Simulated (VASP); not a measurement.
# MgB2 (P6/mmm) in VASP: a series of runs

MgB2 is run at these levels: PBE; tasks: single point.

All numbers are computed with VASP 6.6.1; they aren't measurements. Logs are shortened: lines on timing, memory, paths and dates and some standing lists are left out, and cuts for length are marked.

### Step 1. The cell of the first run

It takes space group P6/mmm (No. 191, hexagonal). Conventional cell: a = 3.049 Å, b = 3.049 Å, c = 3.470 Å, α = 90.00°, β = 90.00°, γ = 120.00°. Within 3.3 Å of Mg (site symmetry 6/mmm) lie 12 B at 2.47 Å and 6 Mg at 3.05 Å. Within 2.3 Å of B (site symmetry -6m2) lie 3 B at 1.76 Å.

### Step 2. Single point, PBE

Contents of INCAR:

```
SYSTEM = MgB2
  ALGO = Normal
  EDIFF = 1E-7
  ENCUT = 520
  GGA = PE
  ISIF = 2
  ISMEAR = 0
  LASPH = .TRUE.
  LCHARG = .FALSE.
  LREAL = .FALSE.
  LWAVE = .FALSE.
  NBANDS = 11
  NELM = 60
  PREC = Accurate
  SIGMA = 0.1
```

Contents of KPOINTS:

```
k-points
0
G
  24 24 18
  0 0 0
```

Contents of POSCAR:

```
MgB2
1.0
    3.0488863720      0.0000000000      0.0000000000
   -1.5244431860      2.6404130513      0.0000000000
    0.0000000000      0.0000000000      3.4696182828
Mg B
1 2
Direct
    0.0000000000      0.0000000000      0.0000000000
    0.3333333333      0.6666666667      0.5000000000
    0.6666666667      0.3333333333      0.5000000000
```

Potentials or basis: VASP PAW PBE potentials, release 64 (Mg, B).

The run is started by

```sh
$ cat potpaw_PBE.64/Mg/POTCAR potpaw_PBE.64/B/POTCAR > POTCAR
$ mpirun -np 1 vasp_std > vasp.out
```

OUTCAR:

```text
SYSTEM = MgB2
   EDIFF = 1E-7
   ENCUT = 520
   GGA = PE
   ISIF = 2
   ISMEAR = 0
   LASPH = .TRUE.
   LREAL = .FALSE.
   NELM = 60
   PREC = Accurate

 ion  position               nearest neighbor table
   1  0.000  0.000  0.000-   2 2.47   3 2.47   2 2.47   3 2.47   2 2.47   2 2.47   3 2.47   3 2.47
                             3 2.47   3 2.47   2 2.47   2 2.47
   2  0.333  0.667  0.500-   3 1.76   3 1.76   3 1.76   1 2.47   1 2.47   1 2.47   1 2.47   1 2.47
                             1 2.47
   3  0.667  0.333  0.500-   2 1.76   2 1.76   2 1.76   1 2.47   1 2.47   1 2.47   1 2.47   1 2.47
                             1 2.47

  LATTYP: Found a hexagonal cell.
 ALAT       =     3.0488863720
 C/A-ratio  =     1.1379952742

  Lattice vectors:

 A1 = (   3.0488863720,   0.0000000000,   0.0000000000)
 A2 = (  -1.5244431860,   2.6404130513,   0.0000000000)
 A3 = (   0.0000000000,   0.0000000000,   3.4696182828)

Analysis of symmetry for initial positions (statically):
=====================================================================
 Subroutine PRICEL returns:
 Original cell was already a primitive cell.

 Routine SETGRP: Setting up the symmetry group for a
 hexagonal supercell.

 Subroutine GETGRP returns: Found 24 space group operations
 (whereof 24 operations were pure point group operations)
 out of a pool of 24 trial point group operations.

The static configuration has the point symmetry D_6h.

Analysis of symmetry for dynamics (positions and initial velocities):
=====================================================================
 Subroutine PRICEL returns:
 Original cell was already a primitive cell.

 Routine SETGRP: Setting up the symmetry group for a
 hexagonal supercell.

 Subroutine GETGRP returns: Found 24 space group operations
 (whereof 24 operations were pure point group operations)
 out of a pool of 24 trial point group operations.

The dynamic configuration has the point symmetry D_6h.

 Subroutine INISYM returns: Found 24 space group operations
 (whereof 24 operations are pure point group operations),
 and found     1 'primitive' translations

----------------------------------------------------------------------------------------

                                     Primitive cell

  volume of cell :      27.9315

  direct lattice vectors                    reciprocal lattice vectors
     3.048886372  0.000000000  0.000000000     0.327988609  0.189364312  0.000000000
    -1.524443186  2.640413051  0.000000000     0.000000000  0.378728623  0.000000000
     0.000000000  0.000000000  3.469618283     0.000000000  0.000000000  0.288216143

  length of vectors
     3.048886372  3.048886372  3.469618283     0.378728623  0.378728623  0.288216143

  position of ions in fractional coordinates (direct lattice)
     0.000000000  0.000000000  0.000000000
     0.333333333  0.666666667  0.500000000
     0.666666667  0.333333333  0.500000000

  ion indices of the primitive-cell ions
   primitive index   ion index
                 1           1
                 2           2
                 3           3

----------------------------------------------------------------------------------------

 KPOINTS: k-points

Automatic generation of k-mesh.
 Grid dimensions read from file:
 generate k-points for:   24   24   18

 Generating k-lattice:

  Cartesian coordinates                     Fractional coordinates (reciprocal lattice)
     0.013666192  0.007890180  0.000000000     0.041666667  0.000000000  0.000000000
     0.000000000  0.015780359  0.000000000     0.000000000  0.041666667  0.000000000
     0.000000000  0.000000000  0.016012008     0.000000000  0.000000000  0.055555556

  Length of vectors
     0.015780359  0.015780359  0.016012008

  Shift w.r.t. Gamma in fractional coordinates (k-lattice)
     0.000000000  0.000000000  0.000000000

 Subroutine IBZKPT returns following result:
 ===========================================

 Found    610 irreducible k-points:

 Following reciprocal coordinates:
            Coordinates               Weight
  0.000000  0.000000  0.000000      1.000000
  0.041667  0.000000  0.000000      6.000000
  0.083333  0.000000  0.000000      6.000000
  0.125000  0.000000  0.000000      6.000000
  0.166667  0.000000  0.000000      6.000000
  0.208333  0.000000  0.000000      6.000000
[... 16 lines left out ...]
  0.416667  0.041667  0.000000     12.000000
  0.458333  0.041667  0.000000     12.000000
 [... further k-points ...]
   k-points           NKPTS =    610   k-points in BZ     NKDIM =    610   number of bands    NBANDS=     11
   number of dos      NEDOS =    301   number of ions     NIONS =      3
   total plane-waves  NPLWV =  16128
   dimension x,y,z NGX =    24 NGY =   24 NGZ =   28
   dimension x,y,z NGXF=    48 NGYF=   48 NGZF=   56
   ions per type =               1   2
   NGX,Y,Z   is equivalent  to a cutoff of  13.09, 13.09, 13.42 a.u.
   NGXF,Y,Z  is equivalent  to a cutoff of  26.17, 26.17, 26.83 a.u.
 SYSTEM =  MgB2
   PREC   = accura    normal or accurate (medium, high low for compatibility)
   ISTART =      0    job   : 0-new  1-cont  2-samecut
   ICHARG =      2    charge: 1-file 2-atom 10-const
   ISPIN  =      1    spin polarized calculation?
   LNONCOLLINEAR =      F non collinear calculations
   LSORBIT =      F    spin-orbit coupling
   LASPH  =      T    aspherical Exc in radial PAW
   ENCUT  =  520.0 eV  38.22 Ry    6.18 a.u.   5.67  5.67  6.45*2*pi/ulx,y,z
   NELM   =     60;   NELMIN=  2; NELMDL= -5     # of ELM steps
   EDIFF  = 0.1E-06   stopping-criterion for ELM
   LREAL  =      F    real-space projection
   EDIFFG = 0.1E-05   stopping-criterion for IOM
   NSW    =      0    number of steps for IOM
   IBRION =     -1    ionic relax: 0-MD 1-quasi-New 2-CG
   NFREE  =      0    steps in history (QN), initial steepest desc. (CG)
   ISIF   =      2    stress and relaxation
   ISYM   =      2    0-nonsym 1-usesym 2-fastsym
   POTIM  = 0.5000    time-step for ionic-motion
   TEBEG  =    0.0;   TEEND  =   0.0 temperature during run
   PSTRESS=    0.0 pullay stress
   NELECT =       8.0000    total number of electrons
   NUPDOWN=      -1.0000    fix difference up-down
   EMIN   =  10.00;   EMAX   =-10.00  energy-range for DOS
   EFERMI =   0.00;   METHOD = LEGACY
   ISMEAR =     0;   SIGMA  =   0.10  broadening in eV -4-tet -1-fermi 0-gaus
   EFERMI_NEDOS =   21; number of points for ismear=-14 and -15
   IALGO  =     38    algorithm
   IMIX   =      4    mixing-type and parameters
     AMIX     =   0.40;   BMIX     =  1.00
     AMIX_MAG =   1.60;   BMIX_MAG =  1.00
  volume/ion in A,a.u.               =       9.31        62.83
  Fermi-wavevector in a.u.,A,eV,Ry     =   1.079129  2.039257 15.844238  1.164519
  Thomas-Fermi vector in A             =   2.215086
   LORBIT       =      0    0 simple, 1 ext, 2 COOP (PROOUT), +10 PAW based schemes
   GGA     = PE    functional components
   LHFCALC =     F    Hartree Fock is set to
   AEXX    =    0.0000 exact exchange contribution
   IVDW    =     0    specifies the selected vdW correction
   LEPSILON=     F    determine dielectric tensor
   LRPA    =     F    only Hartree local field effects (RPA)
 non-spin polarized calculation
 Gauss-broadening in eV      SIGMA  =   0.10
  energy-cutoff  :      520.00
  volume of cell :       27.93
 maximum number of plane-waves:       769
 NGX is ok and might be reduce to    24
   NGX = 11   NGY = 11   NGZ = 13

 number of electron       8.0000000 magnetization

 Free energy of the ion-electron system (eV)
  ---------------------------------------------------
  ext. energy  EPLUGINS =         0.00000000
  ---------------------------------------------------
  free energy    TOTEN  =       -15.31220249 eV

  energy without entropy =      -15.30889901  energy(sigma->0) =      -15.31055075

 E-fermi :   5.5184     XC(G=0): -11.0654

 val. band max:        5.5024447148   @ k =   0.3333   0.1250   0.5000
 cond. band min:       5.5187851331   @ k =   0.3750   0.0417   0.5000
 fundamental gap:      0.0163404183
 Fermi energy:         5.5184480781

 k-point     1 :       0.0000    0.0000    0.0000
  band No.  band energies     occupation
      1      -7.1098      2.00000
      2       2.5618      2.00000
      3       5.9050      0.00000
      4       5.9050      0.00000
      5       7.3495      0.00000
      6      11.9694      0.00000
      7      11.9694      0.00000
      8      13.9777      0.00000
      9      15.7884      0.00000
     10      18.5771      0.00000
     11      22.0563      0.00000

 k-point     2 :       0.0417    0.0000    0.0000
  band No.  band energies     occupation
      1      -7.0790      2.00000
      2       2.5917      2.00000
      3       5.7405      0.00169
      4       5.8265      0.00001
      5       7.3749      0.00000
      6      11.9622      0.00000
      7      12.1107      0.00000
      8      14.0391      0.00000
      9      15.6741      0.00000
     10      18.7342      0.00000
     11      21.9134      0.00000

 k-point     3 :       0.0833    0.0000    0.0000
  band No.  band energies     occupation
      1      -6.9867      2.00000
      2       2.6815      2.00000
      3       5.2843      1.99907
      4       5.6126      0.18282
      5       7.4548      0.00000
      6      11.9054      0.00000
      7      12.5125      0.00000
      8      14.2325      0.00000
      9      15.3422      0.00000
     10      19.1813      0.00000
     11      21.5170      0.00000
[... 267 lines left out ...]
 k-point    23 :       0.4167    0.0417    0.0000
  band No.  band energies     occupation
      1      -3.8059      2.00000
      2      -1.6252      2.00000
      3       3.2215      2.00000
      4       5.4801      1.41197
      5       9.1334      0.00000
      6       9.5640      0.00000
      7      10.9686      0.00000
      8      13.3802      0.00000
      9      18.1157      0.00000
     10      19.3989      0.00000
     11      20.5484      0.00000

 k-point    24 :       0.4583    0.0417    0.0000
  band No.  band energies     occupation
      1      -3.2462      2.00000
      2      -2.2816      2.00000
      3       3.1632      2.00000
      4       5.7472      0.00122
      5       8.7643      0.00000
      6       9.6336      0.00000
      7      11.0930      0.00000
      8      13.1042      0.00000
      9      18.0397      0.00000
     10      19.4786      0.00000
     11      20.5073      0.00000

 [... further k-points ...]

------------------------ aborting loop because EDIFF is reached ----------------------------------------

  FORCE on cell =-STRESS in cart. coord.  units (eV):
  Direction    XX          YY          ZZ          XY          YZ          ZX
  --------------------------------------------------------------------------------------
  -------------------------------------------------------------------------------------
  Total        0.8425941      0.8425941      0.8073407     -0.0000000     -0.0000000      0.0000000
  in kB       48.3319383     48.3319383     46.3097700     -0.0000000     -0.0000000      0.0000000
  external PRESSURE =      47.6578822 kB  Pullay stress =       0.0000000 kB

 VOLUME and BASIS-vectors are now :
 -----------------------------------------------------------------------------
  energy-cutoff  :      520.00
  volume of cell :       27.93
      direct lattice vectors                 reciprocal lattice vectors
     3.048886372  0.000000000  0.000000000     0.327988609  0.189364312  0.000000000
    -1.524443186  2.640413051  0.000000000     0.000000000  0.378728623  0.000000000
     0.000000000  0.000000000  3.469618283     0.000000000  0.000000000  0.288216143

 POSITION                                       TOTAL-FORCE (eV/Angst)
 -----------------------------------------------------------------------------------
      0.00000      0.00000      0.00000        -0.000000      0.000000      0.000000
     -0.00000      1.76028      1.73481        -0.000000      0.000000      0.000000
      1.52444      0.88014      1.73481         0.000000     -0.000000      0.000000
 -----------------------------------------------------------------------------------
    total drift:                                0.000000     -0.000000      0.000000

  FREE ENERGIE OF THE ION-ELECTRON SYSTEM (eV)
  ---------------------------------------------------
  free  energy   TOTEN  =       -15.3122024901 eV

  energy  without entropy=      -15.3088990128  energy(sigma->0) =      -15.31055075
```

Run time: 54 s. Hardware: 1 thread of Intel Xeon 6975P-C (Granite Rapids), shared host; peak memory 0.31 GiB.

Results:

```
Free energy            : -15.3122 eV
Pressure               : 4.8 GPa
Band gap on the k mesh : zero (band 4 reaches 7.39 eV, above the bottom of band 5 at 3.46 eV)
```

Stress tensor (GPa, compression positive):
```
4.83 0.00 0.00
0.00 4.83 0.00
0.00 0.00 4.63
```

Levels at points of the mesh, in eV from the Fermi level:
| k point | band 1 | band 2 | band 3 | band 4 | band 5 | band 6 | band 7 | band 8 |
| --- | --- | --- | --- | --- | --- | --- | --- | --- |
| (0.00, 0.00, 0.00) | -12.63 | -2.96 | 0.39 | 0.39 | 1.83 | 6.45 | 6.45 | 8.46 |
| (0.50, 0.00, 0.00) | -8.64 | -7.97 | -2.21 | 0.24 | 3.21 | 3.96 | 5.58 | 7.51 |
| (0.00, 0.00, 0.50) | -11.29 | -7.58 | 0.79 | 0.79 | 6.77 | 6.77 | 8.16 | 10.39 |
| (0.50, 0.00, 0.50) | -7.62 | -7.03 | -3.64 | -1.92 | -1.30 | 5.95 | 9.12 | 9.15 |

### Step 3. Single point, PBE

This run uses another cell than the first one, of 9.62 Å³/atom, 1.033 times its volume.

Contents of INCAR:

```
PREC = Accurate
ENCUT = 520
EDIFF = 1E-7
ISMEAR = 0
SIGMA = 0.1
LREAL = False
LASPH = True
NELM = 100
ALGO = Normal
ISIF = 2
LWAVE = False
LCHARG = False
GGA = PE
NBANDS = 11
```

Contents of KPOINTS:

```
Automatic mesh
0
Gamma
  24 24 18
```

Contents of POSCAR:

```
MgB2
1.0
    3.0753710793      0.0000000000      0.0000000000
   -1.5376855397      2.6633494808      0.0000000000
    0.0000000000      0.0000000000      3.5241503870
Mg B
1 2
Direct
    0.0000000000      0.0000000000      0.0000000000
    0.3333333333      0.6666666667      0.5000000000
    0.6666666667      0.3333333333      0.5000000000
```

Potentials or basis: VASP PAW PBE potentials, release 64 (Mg, B).

The run is started by

```sh
$ cat potpaw_PBE.64/Mg/POTCAR potpaw_PBE.64/B/POTCAR > POTCAR
$ mpirun -np 1 vasp_std > vasp.out
```

Run time: 50 s. Hardware: 1 thread of Intel Xeon 6975P-C (Granite Rapids), shared host; peak memory 0.32 GiB.

It converged, with:

```
Free energy            : -15.3252 eV
Pressure               : -0.3 GPa
Band gap on the k mesh : zero (band 4 reaches 7.09 eV, above the bottom of band 5 at 3.30 eV)
```

Stress tensor (GPa, compression positive):
```
-0.19  0.00  0.00
 0.00 -0.19  0.00
 0.00  0.00 -0.38
```

Levels at points of the mesh, in eV from the Fermi level:
| k point | band 1 | band 2 | band 3 | band 4 | band 5 | band 6 | band 7 | band 8 | band 9 |
| --- | --- | --- | --- | --- | --- | --- | --- | --- | --- |
| (0.00, 0.00, 0.00) | -12.44 | -2.96 | 0.40 | 0.40 | 1.63 | 6.38 | 6.38 | 8.21 | 10.02 |
| (0.50, 0.00, 0.00) | -8.53 | -7.83 | -2.15 | 0.21 | 3.09 | 3.93 | 5.32 | 7.13 | 12.63 |
| (0.00, 0.00, 0.50) | -11.17 | -7.44 | 0.77 | 0.77 | 6.70 | 6.70 | 8.04 | 9.94 | 9.98 |
| (0.50, 0.00, 0.50) | -7.56 | -6.93 | -3.56 | -1.87 | -1.27 | 5.78 | 8.84 | 8.98 | 13.03 |

### Step 4. Single point, PBE

This run uses another cell than the first one, of 8.80 Å³/atom, 0.945 times its volume.

Contents of INCAR:

```
PREC = Accurate
ENCUT = 520
EDIFF = 1E-6
ISMEAR = 0
SIGMA = 0.1
LREAL = False
LASPH = True
NELM = 100
ALGO = Normal
ISIF = 2
LWAVE = False
LCHARG = True
GGA = PE
LELF = True
LVHAR = True
NBANDS = 11
```

Contents of KPOINTS:

```
Automatic mesh
0
Gamma
  24 24 20
```

Contents of POSCAR:

```
MgB2
1.0
    3.0046072821      0.0000000000      0.0000000000
   -1.5023036411      2.6020662347      0.0000000000
    0.0000000000      0.0000000000      3.3772154510
Mg B
1 2
Direct
    0.0000000000      0.0000000000      0.0000000000
    0.3333333333      0.6666666667      0.5000000000
    0.6666666667      0.3333333333      0.5000000000
```

The run is started by

```sh
$ cat potpaw_PBE.64/Mg/POTCAR potpaw_PBE.64/B/POTCAR > POTCAR
$ mpirun -np 1 vasp_std > vasp.out
```

Wall time 50 s (1 thread of Intel Xeon 6975P-C (Granite Rapids), shared host); peak memory 0.32 GiB.

It converged, with:

```yaml
Free_energy: -15.2204 eV
Pressure: 14.8 GPa
Band_gap_on_the_k_mesh: zero (band 4 reaches 7.91 eV, above the bottom of band 5 at 3.75 eV)
```

Stress tensor (GPa, compression positive):
```
14.87  0.00  0.00
 0.00 14.87  0.00
 0.00  0.00 14.65
```

Levels at points of the mesh, in eV from the Fermi level:
```csv
k point,band 1,band 2,band 3,band 4,band 5,band 6,band 7,band 8
"(0.00, 0.00, 0.00)",-12.95,-2.92,0.37,0.37,2.20,6.59,6.59,8.89
"(0.50, 0.00, 0.00)",-8.83,-8.22,-2.32,0.32,3.44,4.02,6.06,8.21
"(0.00, 0.00, 0.50)",-11.49,-7.80,0.83,0.83,6.89,6.89,8.37,11.13
"(0.50, 0.00, 0.50)",-7.71,-7.19,-3.79,-2.00,-1.33,6.26,9.48,9.61
```

### Step 5. Single point, PBE

This run uses another cell than the first one, of 9.04 Å³/atom, 0.971 times its volume.

Contents of INCAR:

```
SYSTEM = MgB2
  PREC = Accurate
  ENCUT = 520
  EDIFF = 1E-6
  ISMEAR = 0
  SIGMA = 0.1
  LREAL = .False.
  LASPH = .True.
  NELM = 60
  ALGO = Normal
  ISIF = 2
  LWAVE = .False.
  LCHARG = .False.
  GGA = PE
  NBANDS = 11
```

Contents of KPOINTS:

```
regular mesh
0
Gamma
  24 24 20
  0 0 0
```

Contents of POSCAR:

```
MgB2
1.0
    3.0254405064      0.0000000000      0.0000000000
   -1.5127202532      2.6201083362      0.0000000000
    0.0000000000      0.0000000000      3.4213109820
Mg B
1 2
Direct
    0.0000000000      0.0000000000      0.0000000000
    0.3333333333      0.6666666667      0.5000000000
    0.6666666667      0.3333333333      0.5000000000
```

The run is started by

```sh
$ cat potpaw_PBE.64/Mg/POTCAR potpaw_PBE.64/B/POTCAR > POTCAR
$ mpirun -np 1 vasp_std > vasp.out
```

Run time: 49 s. Hardware: 1 thread of Intel Xeon 6975P-C (Granite Rapids), shared host; peak memory 0.32 GiB.

Results (log left out):

```yaml
Free_energy: -15.2753 eV
Pressure: 9.8 GPa
Band_gap_on_the_k_mesh: zero (band 4 reaches 7.66 eV, above the bottom of band 5 at 3.61 eV)
```

Stress tensor (GPa, compression positive):
```
9.85 0.00 0.00
0.00 9.85 0.00
0.00 0.00 9.62
```

Levels at points of the mesh, in eV from the Fermi level:
| k point | band 1 | band 2 | band 3 | band 4 | band 5 | band 6 | band 7 | band 8 | band 9 |
| --- | --- | --- | --- | --- | --- | --- | --- | --- | --- |
| (0.00, 0.00, 0.00) | -12.79 | -2.93 | 0.39 | 0.39 | 2.03 | 6.53 | 6.53 | 8.70 | 10.51 |
| (0.50, 0.00, 0.00) | -8.73 | -8.09 | -2.26 | 0.29 | 3.33 | 4.01 | 5.84 | 7.88 | 13.38 |
| (0.00, 0.00, 0.50) | -11.39 | -7.68 | 0.82 | 0.82 | 6.84 | 6.84 | 8.28 | 10.78 | 10.86 |
| (0.50, 0.00, 0.50) | -7.66 | -7.11 | -3.71 | -1.95 | -1.31 | 6.12 | 9.33 | 9.39 | 14.06 |

### Step 6. Summary

```csv
cell,k mesh,gap on the mesh (eV),pressure (GPa)
"a = 3.049, b = 3.049, c = 3.470 Å, angles 90.0, 90.0, 120.0°, 3 atoms",24 × 24 × 18,none,4.8
"a = 3.075, b = 3.075, c = 3.524 Å, angles 90.0, 90.0, 120.0°, 3 atoms",24 × 24 × 18,none,-0.3
"a = 3.005, b = 3.005, c = 3.377 Å, angles 90.0, 90.0, 120.0°, 3 atoms",24 × 24 × 20,none,14.8
"a = 3.025, b = 3.025, c = 3.421 Å, angles 90.0, 90.0, 120.0°, 3 atoms",24 × 24 × 20,none,9.8
```

Alike in all rows: task single point; level PBE; potentials or basis VASP PAW PBE potentials, release 64 (Mg, B); no spin polarisation; cutoff (eV) 520; smearing gaussian 0.1 eV.

Total energies depend on the potentials used, so only differences within one code and one set of settings carry meaning.
